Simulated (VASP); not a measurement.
# NaI (Fm-3m) in VASP: a series of runs, part 2 of 2

VASP 6.6.1. The steps go on from the part before.

### Step 3. Elastic constants, PBEsol

This run uses another cell than the first one, of 24.51 Å³/atom.

File INCAR:

```
  PREC = Accurate
  ENCUT = 600
  EDIFF = 1E-8
  ISMEAR = 0
  SIGMA = 0.01
  LREAL = False
  LASPH = True
  NELM = 60
  ALGO = Normal
  ISIF = 3
  LWAVE = False
  LCHARG = False
  GGA = PS
  IBRION = 6
  NFREE = 2
  POTIM = 0.015
  NSW = 1
```

File KPOINTS:

```
regular mesh
0
Gamma
  8 8 8
```

File POSCAR:

```
NaI
1.0
    0.0000000000      2.9048884897      2.9048884897
    2.9048884897      0.0000000000      2.9048884897
    2.9048884897      2.9048884897      0.0000000000
Na I
1 1
Direct
    0.0000000000      0.0000000000      0.0000000000
    0.5000000000      0.5000000000      0.5000000000
```

Potentials or basis: VASP PAW PBE potentials, release 64 (Na_pv, I).

Command:

```bash
$ cat potpaw_PBE.64/Na_pv/POTCAR potpaw_PBE.64/I/POTCAR > POTCAR
$ mpirun -np 1 vasp_std > vasp.out
```

OUTCAR:

```text
PREC = Accurate
   ENCUT = 600
   EDIFF = 1E-8
   ISMEAR = 0
   LREAL = False
   LASPH = True
   NELM = 60
   ISIF = 3
   GGA = PS
   IBRION = 6
   NFREE = 2
   POTIM = 0.015
   NSW = 1

 ion  position               nearest neighbor table
   1  0.000  0.000  0.000-   2 2.90   2 2.90   2 2.90   2 2.90   2 2.90   2 2.90
   2  0.500  0.500  0.500-   1 2.90   1 2.90   1 2.90   1 2.90   1 2.90   1 2.90

  LATTYP: Found a face centered cubic cell.
 ALAT       =     5.8097769794

  Lattice vectors:

 A1 = (   0.0000000000,   2.9048884897,   2.9048884897)
 A2 = (   2.9048884897,   0.0000000000,   2.9048884897)
 A3 = (   2.9048884897,   2.9048884897,   0.0000000000)

Analysis of symmetry for initial positions (statically):
=====================================================================
 Subroutine PRICEL returns:
 Original cell was already a primitive cell.

 Routine SETGRP: Setting up the symmetry group for a
 face centered cubic supercell.

 Subroutine GETGRP returns: Found 48 space group operations
 (whereof 48 operations were pure point group operations)
 out of a pool of 48 trial point group operations.

The static configuration has the point symmetry O_h .

Analysis of symmetry for dynamics (positions and initial velocities):
=====================================================================
 Subroutine PRICEL returns:
 Original cell was already a primitive cell.
[... 702 lines left out ...]
  in kB      101.2933353    101.1357836    101.1357836     -0.0000000      0.0000000      0.0000000
  external PRESSURE =     101.1883008 kB  Pullay stress =       0.0000000 kB
[... 17 lines left out ...]
  FREE ENERGIE OF THE ION-ELECTRON SYSTEM (eV)
  ---------------------------------------------------
  free  energy   TOTEN  =        -5.2696269779 eV

  energy  without entropy=       -5.2696269779  energy(sigma->0) =       -5.26962698

 INTERNAL STRAIN TENSORS FROM STRAINED CELLS
 ============================================

 INTERNAL STRAIN TENSOR FOR ION    1 for displacements in x,y,z  (eV/Angst):
          X           Y           Z          XY          YZ          ZX
  --------------------------------------------------------------------------------
  x     0.00000     0.00000     0.00000    -0.00000    -0.00000     0.00000
  y     0.00000     0.00000    -0.00000    -0.00000    -0.00000     0.00000
  z    -0.00000    -0.00000     0.00000     0.00000    -0.00000     0.00000

 INTERNAL STRAIN TENSORS FROM DISPLACED ATOMS
 ============================================

 INTERNAL STRAIN TENSOR FOR ION    1 for displacements in x,y,z  (eV/Angst):
          X           Y           Z          XY          YZ          ZX
  --------------------------------------------------------------------------------
  x     0.00000     0.00000     0.00000     0.00000     0.00000     0.00000
  y     0.00000     0.00000     0.00000     0.00000     0.00000     0.00000
  z     0.00000     0.00000     0.00000     0.00000     0.00000     0.00000

 INTERNAL STRAIN TENSOR FOR ION    2 for displacements in x,y,z  (eV/Angst):
          X           Y           Z          XY          YZ          ZX
  --------------------------------------------------------------------------------
  x     0.00000     0.00000     0.00000     0.00000     0.00000     0.00000
  y     0.00000     0.00000     0.00000     0.00000     0.00000     0.00000
  z     0.00000     0.00000     0.00000     0.00000     0.00000     0.00000

 Eigenvectors and eigenvalues of the dynamical matrix
 ----------------------------------------------------

   1 f  =    6.593131 THz    41.425862 2PiTHz  219.923167 cm-1    27.266985 meV
             X         Y         Z           dx          dy          dz
      0.000000  0.000000  0.000000     0.000000    0.920025    0.000000
      2.904888  2.904888  2.904888     0.000000   -0.391859    0.000000
[... 21 lines left out ...]
   6 f/i=    0.001630 THz     0.010244 2PiTHz    0.054383 cm-1     0.006743 meV
             X         Y         Z           dx          dy          dz
      0.000000  0.000000  0.000000     0.000000   -0.391859    0.000000
      2.904888  2.904888  2.904888     0.000000   -0.920025    0.000000

--------------------------------------------------------------------------------------------------------

 ELASTIC MODULI CONTR FROM IONIC RELAXATION (kBar)
 Direction    XX          YY          ZZ          XY          YZ          ZX
 --------------------------------------------------------------------------------
 XX           0.0000      0.0000      0.0000      0.0000      0.0000      0.0000
 YY           0.0000      0.0000      0.0000      0.0000      0.0000      0.0000
 ZZ           0.0000      0.0000      0.0000      0.0000      0.0000      0.0000
 XY           0.0000      0.0000      0.0000      0.0000      0.0000      0.0000
 YZ           0.0000      0.0000      0.0000      0.0000      0.0000      0.0000
 ZX           0.0000      0.0000      0.0000      0.0000      0.0000      0.0000
 --------------------------------------------------------------------------------

 TOTAL ELASTIC MODULI (kBar)
 Direction    XX          YY          ZZ          XY          YZ          ZX
 --------------------------------------------------------------------------------
 XX        1212.6076    120.3614    120.3614      0.0000     -0.0000      0.0000
 YY         120.3614   1212.6076    120.3614     -0.0000     -0.0000      0.0000
 ZZ         120.3614    120.3614   1212.6076      0.0000     -0.0000      0.0000
 XY           0.0000     -0.0000      0.0000     84.9810      0.0000     -0.0000
 YZ          -0.0000     -0.0000     -0.0000      0.0000     84.9810     -0.0000
 ZX           0.0000      0.0000      0.0000     -0.0000     -0.0000     84.9810
 --------------------------------------------------------------------------------
```

OSZICAR:

```text
N       E                     dE             d eps       ncg     rms          rms(c)
DAV:   1     0.841786454875E+02    0.84179E+02   -0.77017E+03   638   0.137E+03
DAV:   2     0.735346826152E+00   -0.83443E+02   -0.79193E+02   687   0.271E+02
DAV:   3    -0.516664260873E+01   -0.59020E+01   -0.58500E+01   777   0.710E+01
DAV:   4    -0.532242590566E+01   -0.15578E+00   -0.15568E+00   785   0.115E+01
[... 200 lines left out ...]
DAV:   4    -0.526962573132E+01    0.13615E-04   -0.56267E-05  1400   0.560E-02    0.711E-03
DAV:   5    -0.526962701079E+01   -0.12795E-05   -0.10996E-05  1460   0.196E-02    0.715E-03
DAV:   6    -0.526962697538E+01    0.35411E-07   -0.43867E-07  1531   0.540E-03    0.470E-03
DAV:   7    -0.526962697675E+01   -0.13754E-08   -0.19494E-07  1442   0.304E-03    0.198E-03
DAV:   8    -0.526962697791E+01   -0.11557E-08   -0.19718E-08  1382   0.959E-04
  17 F= -.52696270E+01 E0= -.52696270E+01  d E =-.192632E-37
```

stdout:

```text
POSCAR found type information on POSCAR NaI
 POSCAR found :  2 types and       2 ions
 scaLAPACK will be used
 -----------------------------------------------------------------------------
|                                                                             |
|                                                                             |
|     You enforced a specific xc type in the INCAR file but a different       |
|     I HOPE YOU KNOW WHAT YOU ARE DOING!                                     |
[... 32 lines left out ...]
 Finite differences progress:
 bond charge predicted
 Finite differences progress:
 bond charge predicted
 Finite differences progress:
 bond charge predicted
 Finite differences progress:
 bond charge predicted
 Finite differences progress:
 bond charge predicted
 Finite differences progress:
 bond charge predicted
 Finite differences progress:
```

It took 15 min on 1 thread of Oxide Virtual Turin-like, shared host; peak memory 0.3 GiB.

What came out:

* Elastic constants C11, C12, C44: 131, 22, 8 GPa
* Voigt bulk modulus: 59 GPa
* Highest phonon frequency at Γ, LO-TO splitting left out: 220 cm⁻¹

Phonon frequencies in cm⁻¹ (negative: imaginary):
```
              q point        frequencies
(0.000, 0.000, 0.000)  0 0 0 220 220 220
```

Elastic tensor in Voigt notation (GPa, in the Cartesian axes of the cell as first typed):
```
131  22  22   0   0   0
 22 131  22   0   0   0
 22  22 131   0   0   0
  0   0   0   8   0   0
  0   0   0   0   8   0
  0   0   0   0   0   8
```

Clamped-ion elastic tensor (GPa):
```
131  22  22   0   0   0
 22 131  22   0   0   0
 22  22 131   0   0   0
  0   0   0   8   0   0
  0   0   0   0   8   0
  0   0   0   0   0   8
```

On the elastic constants: the cell is under a pressure of 10.1 GPa, the mean of the first three numbers on OUTCAR's first "in kB" line. That line isn't among those quoted here. With IBRION = 6, VASP's tables follow a convention in which the nine constants of the upper-left block (C11, C12, …, C33) lack the cell's pressure, while stability, moduli and sound speeds follow from the slopes of stress against strain, which include it. So 10.1 GPa was added to those nine, and the others, such as C44, are unchanged. That makes C11 131 GPa in place of 121, and the Voigt bulk modulus 59 GPa in place of 48. The table in the OUTCAR excerpt is as VASP printed it.

Caveat: the cell is under stress, which shifts elastic constants; the PAW data sets were made with another functional, which shifts forces and pressure a little; spin-orbit coupling is left out, which moves the levels of the heavy elements.

### Step 4. Elastic constants, PBEsol

This run uses another cell than the first one, of 25.97 Å³/atom.

File INCAR:

```
PREC = Accurate ; ENCUT = 600
EDIFF = 1E-8 ; ISMEAR = 0
SIGMA = 0.01 ; LREAL = F
LASPH = T ; NELM = 60
ALGO = Normal ; ISIF = 3
LWAVE = F ; LCHARG = T
GGA = PS ; IBRION = 6
NFREE = 2 ; POTIM = 0.015
NSW = 1
```

KPOINTS is that of step 3.

File POSCAR:

```
NaI
1.0
    0.0000000000      2.9611973512      2.9611973512
    2.9611973512      0.0000000000      2.9611973512
    2.9611973512      2.9611973512      0.0000000000
Na I
1 1
Direct
    0.0000000000      0.0000000000      0.0000000000
    0.5000000000      0.5000000000      0.5000000000
```

Command:

```bash
$ cat potpaw_PBE.64/Na_pv/POTCAR potpaw_PBE.64/I/POTCAR > POTCAR
$ mpirun -np 1 vasp_std > vasp.out
```

It took 14 min on 1 thread of Oxide Virtual Turin-like, shared host; peak memory 0.31 GiB.

The run converged. Its results:

```yaml
Elastic_constants_C11_C12_C44: 105, 18, 8 GPa
Voigt_bulk_modulus: 47 GPa
Highest_phonon_frequency_at_Γ_LO-TO_splitting_left_out: 198 cm⁻¹
```

Phonon frequencies in cm⁻¹ (negative: imaginary):
```
              q point        frequencies
(0.000, 0.000, 0.000)  0 0 0 198 198 198
```

Elastic tensor in Voigt notation (GPa, in the Cartesian axes of the cell as first typed):
```
105  18  18   0   0   0
 18 105  18   0   0   0
 18  18 105   0   0   0
  0   0   0   8   0   0
  0   0   0   0   8   0
  0   0   0   0   0   8
```

Clamped-ion elastic tensor (GPa):
```
105  18  18   0   0   0
 18 105  18   0   0   0
 18  18 105   0   0   0
  0   0   0   8   0   0
  0   0   0   0   8   0
  0   0   0   0   0   8
```

On the elastic constants: here the cell is under a pressure of 7.1 GPa, so 7.1 GPa was added to the nine constants of the upper-left block (C11, C12, …, C33). That makes C11 105 GPa in place of 98, and the Voigt bulk modulus 47 GPa in place of 40.

Caveat: the cell is under stress, which shifts elastic constants; the PAW data sets were made with another functional, which shifts forces and pressure a little; spin-orbit coupling is left out, which moves the levels of the heavy elements.
